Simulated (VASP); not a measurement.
# Si2As in VASP: notebook

Si2As is run at these levels: PBE; tasks: single point.

Program: VASP 6.6.1. These are calculated values, not measurements. Logs are shortened: lines on timing, memory, paths and dates and some standing lists are left out, and cuts for length are marked.

## Step 1: The cell of the first run

It takes space group P6/mmm (No. 191, hexagonal). Conventional cell: a = 4.104 Å, b = 4.104 Å, c = 3.535 Å, α = 90.00°, β = 90.00°, γ = 120.00°. Si (site symmetry -6m2) has 3 Si at 2.37 Å and 6 As at 2.96 Å within 3.1 Å. As (site symmetry 6/mmm) has 12 Si at 2.96 Å and 2 As at 3.54 Å within 3.9 Å.

## Step 2: Single point, PBE

The input, INCAR:

```
PREC     = Accurate       # precision mode
ENCUT    = 500            # plane-wave cutoff, eV
EDIFF    = 1E-6           # SCF threshold, eV
ISMEAR   = 0              # smearing method
SIGMA    = 0.2            # smearing width, eV
LREAL    = F              # projectors in reciprocal space
LASPH    = T              # aspherical terms in the spheres
NELM     = 120            # most SCF steps
ALGO     = Normal         # electronic algorithm
ISIF     = 2              # what is computed and relaxed
LWAVE    = F              # write WAVECAR
LCHARG   = T              # write CHGCAR
GGA      = PE             # functional
LELF     = T              # ELF
LVHAR    = T            
NBANDS   = 14             # bands
GGA_COMPAT= F
```

The input, KPOINTS:

```
regular mesh
0
Gamma
  6 6 5
```

The input, POSCAR:

```
Si2As
1.0
    4.1035449330      0.0000000033      0.0000000000
   -2.0517724693      3.5537741559      0.0000000000
    0.0000000000      0.0000000000      3.5352419431
Si As
2 1
Direct
    0.3333333333      0.6666666667      0.5000000000
    0.6666666667      0.3333333333      0.5000000000
    0.0000000000      0.0000000000      0.0000000000
```

Potentials or basis: VASP PAW PBE potentials, release 64 (Si, As).

Started as:

```
> cat potpaw_PBE.64/Si/POTCAR potpaw_PBE.64/As/POTCAR > POTCAR
> mpirun -np 1 vasp_std > vasp.out
```

OUTCAR:

```text
PREC = Accurate
   ENCUT = 500
   EDIFF = 1E-6
   ISMEAR = 0
   LREAL = F
   LASPH = T
   NELM = 120
   ISIF = 2
   GGA = PE

 ion  position               nearest neighbor table
   1  0.333  0.667  0.500-   2 2.37   2 2.37   2 2.37   3 2.96   3 2.96   3 2.96   3 2.96   3 2.96
                             3 2.96
   2  0.667  0.333  0.500-   1 2.37   1 2.37   1 2.37   3 2.96   3 2.96   3 2.96   3 2.96   3 2.96
                             3 2.96
   3  0.000  0.000  0.000-   1 2.96   2 2.96   1 2.96   2 2.96   1 2.96   1 2.96   2 2.96   2 2.96
                             2 2.96   2 2.96   1 2.96   1 2.96

  LATTYP: Found a hexagonal cell.
 ALAT       =     4.1035449330
 C/A-ratio  =     0.8615092562

  Lattice vectors:

 A1 = (   4.1035449330,   0.0000000033,   0.0000000000)
 A2 = (  -2.0517724693,   3.5537741559,   0.0000000000)
 A3 = (   0.0000000000,   0.0000000000,   3.5352419431)

Analysis of symmetry for initial positions (statically):
=====================================================================
 Subroutine PRICEL returns:
 Original cell was already a primitive cell.

 Routine SETGRP: Setting up the symmetry group for a
 hexagonal supercell.

 Subroutine GETGRP returns: Found 24 space group operations
 (whereof 24 operations were pure point group operations)
 out of a pool of 24 trial point group operations.

The static configuration has the point symmetry D_6h.

Analysis of symmetry for dynamics (positions and initial velocities):
=====================================================================
 Subroutine PRICEL returns:
 Original cell was already a primitive cell.

 Routine SETGRP: Setting up the symmetry group for a
 hexagonal supercell.

 Subroutine GETGRP returns: Found 24 space group operations
 (whereof 24 operations were pure point group operations)
 out of a pool of 24 trial point group operations.

The dynamic configuration has the point symmetry D_6h.

 Subroutine INISYM returns: Found 24 space group operations
 (whereof 24 operations are pure point group operations),
 and found     1 'primitive' translations

----------------------------------------------------------------------------------------

                                     Primitive cell

  volume of cell :      51.5547

  direct lattice vectors                    reciprocal lattice vectors
     4.103544933  0.000000003  0.000000000     0.243691739  0.140695491  0.000000000
    -2.051772469  3.553774156  0.000000000    -0.000000000  0.281390982  0.000000000
     0.000000000  0.000000000  3.535241943     0.000000000  0.000000000  0.282866071

  length of vectors
     4.103544933  4.103544933  3.535241943     0.281390982  0.281390982  0.282866071

  position of ions in fractional coordinates (direct lattice)
     0.333333333  0.666666667  0.500000000
     0.666666667  0.333333333  0.500000000
     0.000000000  0.000000000  0.000000000

  ion indices of the primitive-cell ions
   primitive index   ion index
                 1           1
                 2           2
                 3           3

----------------------------------------------------------------------------------------

 KPOINTS: regular mesh

Automatic generation of k-mesh.
 Grid dimensions read from file:
 generate k-points for:    6    6    5

 Generating k-lattice:

  Cartesian coordinates                     Fractional coordinates (reciprocal lattice)
     0.040615290  0.023449249  0.000000000     0.166666667  0.000000000  0.000000000
    -0.000000000  0.046898497  0.000000000     0.000000000  0.166666667  0.000000000
     0.000000000  0.000000000  0.056573214     0.000000000  0.000000000  0.200000000

  Length of vectors
     0.046898497  0.046898497  0.056573214

  Shift w.r.t. Gamma in fractional coordinates (k-lattice)
     0.000000000  0.000000000  0.000000000

 Subroutine IBZKPT returns following result:
 ===========================================

 Found     21 irreducible k-points:

 Following reciprocal coordinates:
            Coordinates               Weight
  0.000000  0.000000  0.000000      1.000000
  0.166667  0.000000  0.000000      6.000000
  0.333333  0.000000  0.000000      6.000000
  0.500000  0.000000  0.000000      3.000000
  0.166667  0.166667  0.000000      6.000000
  0.333333  0.166667  0.000000     12.000000
[... 13 lines left out ...]
  0.333333  0.166667  0.400000     24.000000
  0.333333  0.333333  0.400000      4.000000
   k-points           NKPTS =     21   k-points in BZ     NKDIM =     21   number of bands    NBANDS=     14
   number of dos      NEDOS =    301   number of ions     NIONS =      3
   total plane-waves  NPLWV =  25200
   dimension x,y,z NGX =    30 NGY =   30 NGZ =   28
   dimension x,y,z NGXF=    60 NGYF=   60 NGZF=   56
   ions per type =               2   1
   NGX,Y,Z   is equivalent  to a cutoff of  12.15, 12.15, 13.17 a.u.
   NGXF,Y,Z  is equivalent  to a cutoff of  24.31, 24.31, 26.33 a.u.
 SYSTEM =  unknown system
   PREC   = accura    normal or accurate (medium, high low for compatibility)
   ISTART =      0    job   : 0-new  1-cont  2-samecut
   ICHARG =      2    charge: 1-file 2-atom 10-const
   ISPIN  =      1    spin polarized calculation?
   LNONCOLLINEAR =      F non collinear calculations
   LSORBIT =      F    spin-orbit coupling
   LASPH  =      T    aspherical Exc in radial PAW
   ENCUT  =  500.0 eV  36.75 Ry    6.06 a.u.   7.48  7.48  6.45*2*pi/ulx,y,z
   NELM   =    120;   NELMIN=  2; NELMDL= -5     # of ELM steps
   EDIFF  = 0.1E-05   stopping-criterion for ELM
   LREAL  =      F    real-space projection
   EDIFFG = 0.1E-04   stopping-criterion for IOM
   NSW    =      0    number of steps for IOM
   IBRION =     -1    ionic relax: 0-MD 1-quasi-New 2-CG
   NFREE  =      0    steps in history (QN), initial steepest desc. (CG)
   ISIF   =      2    stress and relaxation
   ISYM   =      2    0-nonsym 1-usesym 2-fastsym
   POTIM  = 0.5000    time-step for ionic-motion
   TEBEG  =    0.0;   TEEND  =   0.0 temperature during run
   PSTRESS=    0.0 pullay stress
   NELECT =      13.0000    total number of electrons
   NUPDOWN=      -1.0000    fix difference up-down
   EMIN   =  10.00;   EMAX   =-10.00  energy-range for DOS
   EFERMI =   0.00;   METHOD = LEGACY
   ISMEAR =     0;   SIGMA  =   0.20  broadening in eV -4-tet -1-fermi 0-gaus
   EFERMI_NEDOS =   21; number of points for ismear=-14 and -15
   IALGO  =     38    algorithm
   IMIX   =      4    mixing-type and parameters
     AMIX     =   0.40;   BMIX     =  1.00
     AMIX_MAG =   1.60;   BMIX_MAG =  1.00
  volume/ion in A,a.u.               =      17.18       115.97
  Fermi-wavevector in a.u.,A,eV,Ry     =   1.034268  1.954484 14.554302  1.069711
  Thomas-Fermi vector in A             =   2.168555
   LORBIT       =      0    0 simple, 1 ext, 2 COOP (PROOUT), +10 PAW based schemes
   GGA     = PE    functional components
   LHFCALC =     F    Hartree Fock is set to
   AEXX    =    0.0000 exact exchange contribution
   IVDW    =     0    specifies the selected vdW correction
   LEPSILON=     F    determine dielectric tensor
   LRPA    =     F    only Hartree local field effects (RPA)
 non-spin polarized calculation
 Gauss-broadening in eV      SIGMA  =   0.20
  energy-cutoff  :      500.00
  volume of cell :       51.55
 maximum number of plane-waves:      1320
 NGX is ok and might be reduce to    30
   NGX = 15   NGY = 15   NGZ = 13

 number of electron      13.0000002 magnetization

 Free energy of the ion-electron system (eV)
  ---------------------------------------------------
  ext. energy  EPLUGINS =         0.00000000
  ---------------------------------------------------
  free energy    TOTEN  =       -13.97921319 eV

  energy without entropy =      -13.95327161  energy(sigma->0) =      -13.96624240

 E-fermi :   7.4788     XC(G=0): -10.6513

 val. band max:        7.4736176211   @ k =   0.5000   0.0000   0.4000
 cond. band min:       7.4797751085   @ k =   0.1667   0.0000   0.2000
 fundamental gap:      0.0061574874
 Fermi energy:         7.4787857538

 k-point     1 :       0.0000    0.0000    0.0000
  band No.  band energies     occupation
      1      -6.4484      2.00000
      2       1.4248      2.00000
      3       4.9238      2.00000
      4       4.9238      2.00000
      5       4.9299      2.00000
      6       5.0834      2.00000
      7       5.0834      2.00000
      8       6.3578      2.00000
      9      10.0432      0.00000
     10      13.0265      0.00000
     11      14.4462      0.00000
     12      14.8795      0.00000
     13      14.8795      0.00000
     14      17.1241      0.00000

 k-point     2 :       0.1667    0.0000    0.0000
  band No.  band energies     occupation
      1      -6.1502      2.00000
      2       0.5439      2.00000
      3       2.9161      2.00000
      4       3.5582      2.00000
      5       5.2295      2.00000
      6       5.9992      2.00000
      7       6.9282      1.99990
      8       8.6585      0.00000
      9      10.9660      0.00000
     10      12.0198      0.00000
     11      13.2759      0.00000
     12      13.7253      0.00000
     13      14.5138      0.00000
     14      16.0618      0.00000

 k-point     3 :       0.3333    0.0000    0.0000
  band No.  band energies     occupation
      1      -5.2898      2.00000
      2      -1.4663      2.00000
      3       1.8889      2.00000
      4       2.6749      2.00000
      5       6.1075      2.00000
      6       7.2237      1.92869
      7       9.0388      0.00000
      8       9.8247      0.00000
      9      10.3611      0.00000
     10      12.1733      0.00000
     11      12.3773      0.00000
     12      14.1073      0.00000
     13      14.3434      0.00000
     14      15.1649      0.00000
[... 273 lines left out ...]
 k-point    20 :       0.3333    0.1667    0.4000
  band No.  band energies     occupation
      1      -3.0692      2.00000
      2      -1.4247      2.00000
      3       0.2994      2.00000
      4       2.1171      2.00000
      5       2.9141      2.00000
      6       4.7948      2.00000
      7       7.2375      1.91197
      8       9.6271      0.00000
      9      11.2382      0.00000
     10      12.8238      0.00000
     11      14.3666      0.00000
     12      15.9640      0.00000
     13      16.5837      0.00000
     14      17.8703      0.00000

 k-point    21 :       0.3333    0.3333    0.4000
  band No.  band energies     occupation
      1      -2.7207      2.00000
      2      -0.6087      2.00000
      3      -0.6087      2.00000
      4       1.4567      2.00000
      5       3.2046      2.00000
      6       3.2046      2.00000
      7       9.1047      0.00000
      8      11.0252      0.00000
      9      11.0252      0.00000
     10      12.8144      0.00000
     11      12.8144      0.00000
     12      14.8536      0.00000
     13      18.5067      0.00000
     14      19.3551      0.00000

------------------------ aborting loop because EDIFF is reached ----------------------------------------

  FORCE on cell =-STRESS in cart. coord.  units (eV):
  Direction    XX          YY          ZZ          XY          YZ          ZX
  --------------------------------------------------------------------------------------
  -------------------------------------------------------------------------------------
  Total        0.1397046      0.1397046     -0.0022923      0.0000000     -0.0000000      0.0000000
  in kB        4.3416344      4.3416344     -0.0712391      0.0000000     -0.0000000      0.0000000
  external PRESSURE =       2.8706766 kB  Pullay stress =       0.0000000 kB

 VOLUME and BASIS-vectors are now :
 -----------------------------------------------------------------------------
  energy-cutoff  :      500.00
  volume of cell :       51.55
      direct lattice vectors                 reciprocal lattice vectors
     4.103544933  0.000000003  0.000000000     0.243691739  0.140695491  0.000000000
    -2.051772469  3.553774156  0.000000000    -0.000000000  0.281390982  0.000000000
     0.000000000  0.000000000  3.535241943     0.000000000  0.000000000  0.282866071

 POSITION                                       TOTAL-FORCE (eV/Angst)
 -----------------------------------------------------------------------------------
     -0.00000      2.36918      1.76762        -0.000000      0.000000     -0.000000
      2.05177      1.18459      1.76762         0.000000     -0.000000      0.000000
      0.00000      0.00000      0.00000         0.000000     -0.000000      0.000000
 -----------------------------------------------------------------------------------
    total drift:                                0.000000     -0.000000      0.000000

  FREE ENERGIE OF THE ION-ELECTRON SYSTEM (eV)
  ---------------------------------------------------
  free  energy   TOTEN  =       -13.9792131900 eV

  energy  without entropy=      -13.9532716124  energy(sigma->0) =      -13.96624240
```

Wall time 6.6 s (1 thread of Intel Xeon 6975P-C (Granite Rapids), shared host); peak memory 0.16 GiB.

Results:

- Free energy: -13.9792 eV
- Pressure: 0.3 GPa

(Part 1 of 2 ends here.)
